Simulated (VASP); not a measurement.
# Ru (P6/mmm) in VASP: further runs

Runs on Ru. Level: PBEsol. Tasks: relaxation of cell and atoms.

All numbers are computed with VASP 6.6.1; they aren't measurements. Logs are shortened: lines on timing, memory, paths and dates and some standing lists are left out, and cuts for length are marked.

### Step 1. The cell of the first run

It takes space group P6/mmm (No. 191, hexagonal). Conventional cell: a = 3.577 Å, b = 3.577 Å, c = 2.218 Å, α = 90.00°, β = 90.00°, γ = 120.00°. Ru (site symmetry 6/mmm) has 14 Ru at 2.22 to 2.34 Å within 2.9 Å. Within 2.7 Å of Ru (site symmetry -6m2) lie 11 Ru at 2.07 to 2.34 Å.

This isn't the form of Ru at room conditions, which is hcp.

### Step 2. Relaxation of cell and atoms, PBEsol, target pressure 520 GPa, at which the enthalpy is minimised

INCAR

```
  PREC = Accurate
  ENCUT = 600
  EDIFF = 1E-6
  ISMEAR = -1
  SIGMA = 0.1
  LREAL = False
  LASPH = True
  NELM = 80
  ALGO = Normal
  ISIF = 3
  LWAVE = False
  LCHARG = False
  GGA = PS
  IBRION = 2
  NSW = 60
  EDIFFG = -0.005
  PSTRESS = 5200.0
```

KPOINTS

```
regular mesh
0
Gamma
  10 10 14
```

POSCAR

```
Ru
1.0
    3.5769308494      0.0000000000      0.0000000000
   -1.7884654247      3.0977129832      0.0000000000
    0.0000000000      0.0000000000      2.2176971266
Ru
3
Direct
    0.0000000000      0.0000000000      0.0000000000
    0.3333333333      0.6666666667      0.5000000000
    0.6666666667      0.3333333333      0.5000000000
```

Potentials or basis: VASP PAW PBE potentials, release 64 (Ru_pv).

Run with:

```sh
$ cat potpaw_PBE.64/Ru_pv/POTCAR > POTCAR
$ mpirun -np 1 vasp_std > vasp.out
```

OUTCAR:

```text
PREC = Accurate
   ENCUT = 600
   EDIFF = 1E-6
   ISMEAR = -1
   LREAL = False
   LASPH = True
   NELM = 80
   ISIF = 3
   GGA = PS
   IBRION = 2
   NSW = 60
   EDIFFG = -0.005
   PSTRESS = 5200.0

 ion  position               nearest neighbor table
   1  0.000  0.000  0.000-   2 2.34   3 2.34   2 2.34   3 2.34   3 2.34   3 2.34   2 2.34   2 2.34
                             3 2.34   3 2.34   2 2.34   2 2.34
   2  0.333  0.667  0.500-   3 2.07   3 2.07   3 2.07   1 2.34   1 2.34   1 2.34   1 2.34   1 2.34
                             1 2.34   3 3.03   3 3.03   3 3.03   3 3.03   3 3.03   3 3.03
   3  0.667  0.333  0.500-   2 2.07   2 2.07   2 2.07   1 2.34   1 2.34   1 2.34   1 2.34   1 2.34
                             1 2.34   2 3.03   2 3.03   2 3.03   2 3.03   2 3.03   2 3.03

  LATTYP: Found a hexagonal cell.
 ALAT       =     3.5769308494
 C/A-ratio  =     0.6200000000

  Lattice vectors:

 A1 = (   3.5769308494,   0.0000000000,   0.0000000000)
 A2 = (  -1.7884654247,   3.0977129832,   0.0000000000)
 A3 = (   0.0000000000,   0.0000000000,   2.2176971266)

Analysis of symmetry for initial positions (statically):
=====================================================================
 Subroutine PRICEL returns:
 Original cell was already a primitive cell.

 Routine SETGRP: Setting up the symmetry group for a
 hexagonal supercell.

 Subroutine GETGRP returns: Found 24 space group operations
 (whereof 24 operations were pure point group operations)
 out of a pool of 24 trial point group operations.

The static configuration has the point symmetry D_6h.

Analysis of symmetry for dynamics (positions and initial velocities):
=====================================================================
 Subroutine PRICEL returns:
 Original cell was already a primitive cell.

 Routine SETGRP: Setting up the symmetry group for a
 hexagonal supercell.

 Subroutine GETGRP returns: Found 24 space group operations
 (whereof 24 operations were pure point group operations)
 out of a pool of 24 trial point group operations.

The dynamic configuration has the point symmetry D_6h.

 Subroutine INISYM returns: Found 24 space group operations
 (whereof 24 operations are pure point group operations),
 and found     1 'primitive' translations

----------------------------------------------------------------------------------------

                                     Primitive cell

  volume of cell :      24.5728

  direct lattice vectors                    reciprocal lattice vectors
     3.576930849  0.000000000  0.000000000     0.279569285  0.161409402  0.000000000
    -1.788465425  3.097712983  0.000000000     0.000000000  0.322818804  0.000000000
     0.000000000  0.000000000  2.217697127     0.000000000  0.000000000  0.450918202

  length of vectors
     3.576930849  3.576930849  2.217697127     0.322818804  0.322818804  0.450918202

  position of ions in fractional coordinates (direct lattice)
     0.000000000  0.000000000  0.000000000
     0.333333333  0.666666667  0.500000000
     0.666666667  0.333333333  0.500000000

  ion indices of the primitive-cell ions
   primitive index   ion index
                 1           1
                 2           2
                 3           3

----------------------------------------------------------------------------------------

 KPOINTS: regular mesh

Automatic generation of k-mesh.
 Grid dimensions read from file:
 generate k-points for:   10   10   14

 Generating k-lattice:

  Cartesian coordinates                     Fractional coordinates (reciprocal lattice)
     0.027956928  0.016140940  0.000000000     0.100000000 -0.000000000  0.000000000
     0.000000000  0.032281880  0.000000000     0.000000000  0.100000000  0.000000000
     0.000000000  0.000000000  0.032208443     0.000000000  0.000000000  0.071428571

  Length of vectors
     0.032281880  0.032281880  0.032208443

  Shift w.r.t. Gamma in fractional coordinates (k-lattice)
     0.000000000  0.000000000  0.000000000

 Subroutine IBZKPT returns following result:
 ===========================================

 Found    112 irreducible k-points:

 Following reciprocal coordinates:
            Coordinates               Weight
  0.000000  0.000000  0.000000      1.000000
  0.100000  0.000000  0.000000      6.000000
  0.200000  0.000000  0.000000      6.000000
  0.300000  0.000000  0.000000      6.000000
  0.400000 -0.000000  0.000000      6.000000
  0.500000 -0.000000  0.000000      3.000000
[... 16 lines left out ...]
  0.300000  0.100000  0.071429     24.000000
  0.400000  0.100000  0.071429     24.000000
 [... further k-points ...]
   k-points           NKPTS =    112   k-points in BZ     NKDIM =    112   number of bands    NBANDS=     25
   number of dos      NEDOS =    301   number of ions     NIONS =      3
   total plane-waves  NPLWV =  16200
   dimension x,y,z NGX =    30 NGY =   30 NGZ =   18
   dimension x,y,z NGXF=    60 NGYF=   60 NGZF=   36
   ions per type =               3
   NGX,Y,Z   is equivalent  to a cutoff of  13.94, 13.94, 13.49 a.u.
   NGXF,Y,Z  is equivalent  to a cutoff of  27.89, 27.89, 26.99 a.u.
 SYSTEM =  unknown system
   PREC   = accura    normal or accurate (medium, high low for compatibility)
   ISTART =      0    job   : 0-new  1-cont  2-samecut
   ICHARG =      2    charge: 1-file 2-atom 10-const
   ISPIN  =      1    spin polarized calculation?
   LNONCOLLINEAR =      F non collinear calculations
   LSORBIT =      F    spin-orbit coupling
   LASPH  =      T    aspherical Exc in radial PAW
   ENCUT  =  600.0 eV  44.10 Ry    6.64 a.u.   7.14  7.14  4.43*2*pi/ulx,y,z
   NELM   =     80;   NELMIN=  2; NELMDL= -5     # of ELM steps
   EDIFF  = 0.1E-05   stopping-criterion for ELM
   LREAL  =      F    real-space projection
   EDIFFG = -.5E-02   stopping-criterion for IOM
   NSW    =     60    number of steps for IOM
   IBRION =      2    ionic relax: 0-MD 1-quasi-New 2-CG
   NFREE  =      1    steps in history (QN), initial steepest desc. (CG)
   ISIF   =      3    stress and relaxation
   ISYM   =      2    0-nonsym 1-usesym 2-fastsym
   POTIM  = 0.5000    time-step for ionic-motion
   TEBEG  =    0.0;   TEEND  =   0.0 temperature during run
   PSTRESS= 5200.0 pullay stress
   NELECT =      42.0000    total number of electrons
   NUPDOWN=      -1.0000    fix difference up-down
   EMIN   =  10.00;   EMAX   =-10.00  energy-range for DOS
   EFERMI =   0.00;   METHOD = LEGACY
   ISMEAR =    -1;   SIGMA  =   0.10  broadening in eV -4-tet -1-fermi 0-gaus
   EFERMI_NEDOS =   21; number of points for ismear=-14 and -15
   IALGO  =     38    algorithm
   IMIX   =      4    mixing-type and parameters
     AMIX     =   0.40;   BMIX     =  1.00
     AMIX_MAG =   1.60;   BMIX_MAG =  1.00
  volume/ion in A,a.u.               =       8.19        55.28
  Fermi-wavevector in a.u.,A,eV,Ry     =   1.957372  3.698896 52.128048  3.831303
  Thomas-Fermi vector in A             =   2.983256
   LORBIT       =      0    0 simple, 1 ext, 2 COOP (PROOUT), +10 PAW based schemes
   GGA     = PS    functional components
   LHFCALC =     F    Hartree Fock is set to
   AEXX    =    0.0000 exact exchange contribution
   IVDW    =     0    specifies the selected vdW correction
   LEPSILON=     F    determine dielectric tensor
   LRPA    =     F    only Hartree local field effects (RPA)
 conjugate gradient relaxation of ions
 non-spin polarized calculation
  energy-cutoff  :      600.00
  volume of cell :       24.57
 maximum number of plane-waves:       835
 NGX is ok and might be reduce to    30

--------------------------------------- Ionic step        1  -------------------------------------------

 number of electron      41.9999999 magnetization

 Free energy of the ion-electron system (eV)
  ---------------------------------------------------
  ext. energy  EPLUGINS =         0.00000000
  ---------------------------------------------------
  free energy    TOTEN  =       -12.38712693 eV

  energy without entropy =      -12.32348748  energy(sigma->0) =      -12.35530721

------------------------ aborting loop because EDIFF is reached ----------------------------------------

  FORCE on cell =-STRESS in cart. coord.  units (eV):
  Direction    XX          YY          ZZ          XY          YZ          ZX
  --------------------------------------------------------------------------------------
  -------------------------------------------------------------------------------------
  Total       84.7338593     84.7338593     79.4759013      0.0000000      0.0000000      0.0000000
  in kB     5524.7625332   5524.7625333   5181.9365395      0.0000000      0.0000000      0.0000000
  external PRESSURE =     210.4872020 kB  Pullay stress =    5200.0000000 kB
[... 96 lines left out ...]
  FREE ENERGIE OF THE ION-ELECTRON SYSTEM (eV)
  ---------------------------------------------------
  free  energy   TOTEN  =       -13.5202939173 eV

  energy  without entropy=      -13.4551202308  energy(sigma->0) =      -13.48770707

  enthalpy is  TOTEN    =        67.3353551678 eV   P V=       80.8556490852

[... ionic steps 4 to 7 ...]

--------------------------------------- Ionic step        8  -------------------------------------------

 number of electron      42.0000002 magnetization

------------------------ aborting loop because EDIFF is reached ----------------------------------------

  FORCE on cell =-STRESS in cart. coord.  units (eV):
  Direction    XX          YY          ZZ          XY          YZ          ZX
  --------------------------------------------------------------------------------------
  -------------------------------------------------------------------------------------
  Total       80.4783078     80.4783078     80.5140241      0.0000000     -0.0000000      0.0000000
  in kB     5200.3376788   5200.3376791   5202.6455876      0.0000000     -0.0000000      0.0000000
  external PRESSURE =       1.1069818 kB  Pullay stress =    5200.0000000 kB
[... 63 lines left out ...]
  enthalpy is  TOTEN    =        67.3266531917 eV   P V=       80.5183145632

--------------------------------------- Ionic step       10  -------------------------------------------

 number of electron      42.0000002 magnetization

 Free energy of the ion-electron system (eV)
  ---------------------------------------------------
  ext. energy  EPLUGINS =         0.00000000
  ---------------------------------------------------
  free energy    TOTEN  =       -13.15202831 eV

  energy without entropy =      -13.08661182  energy(sigma->0) =      -13.11932006

 E-fermi :  24.4882     XC(G=0): -17.5460

 val. band max:       24.4790775233   @ k =   0.4000   0.1000   0.3571
 cond. band min:      24.4948012929   @ k =   0.3000   0.0000   0.1429
 fundamental gap:      0.0157237696
 Fermi energy:        24.4882479777

 k-point     1 :       0.0000    0.0000    0.0000
  band No.  band energies     occupation
      1     -22.2968      2.00000
      2     -22.2968      2.00000
      3     -21.2599      2.00000
      4     -21.2599      2.00000
      5     -19.3711      2.00000
      6     -18.1749      2.00000
[... 661 lines left out ...]
     24      26.3640      0.00000
     25      27.6845      0.00000

 [... further k-points ...]

------------------------ aborting loop because EDIFF is reached ----------------------------------------

  FORCE on cell =-STRESS in cart. coord.  units (eV):
  Direction    XX          YY          ZZ          XY          YZ          ZX
  --------------------------------------------------------------------------------------
  -------------------------------------------------------------------------------------
  Total       80.4662555     80.4662555     80.4721451      0.0000000     -0.0000000      0.0000000
  in kB     5199.2003457   5199.2003459   5199.5808922      0.0000000     -0.0000000      0.0000000
  external PRESSURE =      -0.6728054 kB  Pullay stress =    5200.0000000 kB
[... 18 lines left out ...]
  FREE ENERGIE OF THE ION-ELECTRON SYSTEM (eV)
  ---------------------------------------------------
  free  energy   TOTEN  =       -13.1520283075 eV

  energy  without entropy=      -13.0866118183  energy(sigma->0) =      -13.11932006

  enthalpy is  TOTEN    =        67.3266032099 eV   P V=       80.4786315174

 reached required accuracy - stopping structural energy minimisation
```

Run time: 5.5 min. Hardware: 1 thread of AMD EPYC 9R14 (Zen 4), shared host; peak memory 0.17 GiB.

What came out:

```yaml
Free_energy: -13.1520 eV
Relaxed_volume: 8.27 Å³/atom
Relaxed_cell: a = 3.605 Å, b = 3.605 Å, c = 2.203 Å, α = 90.00°, β = 90.00°, γ = 120.00°
Space_group_after_relaxing_to_0.1_Å: P6/mmm (No. 191)
Energy_change_on_relaxing_the_run_minimises_the_enthalpy: -255.0 meV/atom
Ionic_steps: 10
Pressure_after_relaxing: 519.9 GPa
Band_gap_on_the_k_mesh: zero (bands 21 and 22 overlap by 5.15 eV)
```

The path:
```csv
step,energy change (eV),largest force (eV/Å),pressure (GPa),volume (Å³)
1,0.0000,0.0000,541.05,24.57
2,-9.2584,0.0000,276.07,28.54
3,-1.1332,0.0000,510.34,24.91
4,-1.0072,0.0000,513.73,24.87
5,0.7679,0.0000,556.57,24.39
6,-0.7765,0.0000,519.73,24.80
7,-0.7644,0.0000,519.95,24.80
8,-0.7594,0.0000,520.11,24.79
9,-0.8045,0.0000,518.94,24.81
10,-0.7649,0.0000,519.93,24.80
```

Final structure:
```
Ru
1.0
     3.60480    0.00000    0.00000
    -1.80240    3.12185    0.00000
     0.00000    0.00000    2.20341
Ru
3
Direct
  0.00000 0.00000 0.00000
  0.33333 0.66667 0.50000
  0.66667 0.33333 0.50000
```

Levels at points of the mesh, in eV from the Fermi level:
```csv
k point,band 18,band 19,band 20,band 21,band 22,band 23,band 24,band 25
"(0.00, 0.00, 0.00)",-4.62,-4.62,-2.91,-2.91,-2.80,-2.80,3.95,3.95
"(0.50, 0.00, 0.00)",-4.68,-2.21,-2.14,1.27,1.88,1.95,1.95,2.31
"(0.00, 0.00, 0.50)",-3.60,-3.60,1.29,1.29,2.82,2.82,5.78,7.89
"(0.50, 0.00, 0.50)",-3.32,-1.55,-0.20,0.57,1.80,2.91,4.96,5.76
```

Caveat: the cell is relaxed towards a set pressure, so the run minimises the enthalpy, not the energy; the PAW data sets were made with another functional, which shifts forces and pressure a little.

(Part 1 of 2 ends here.)
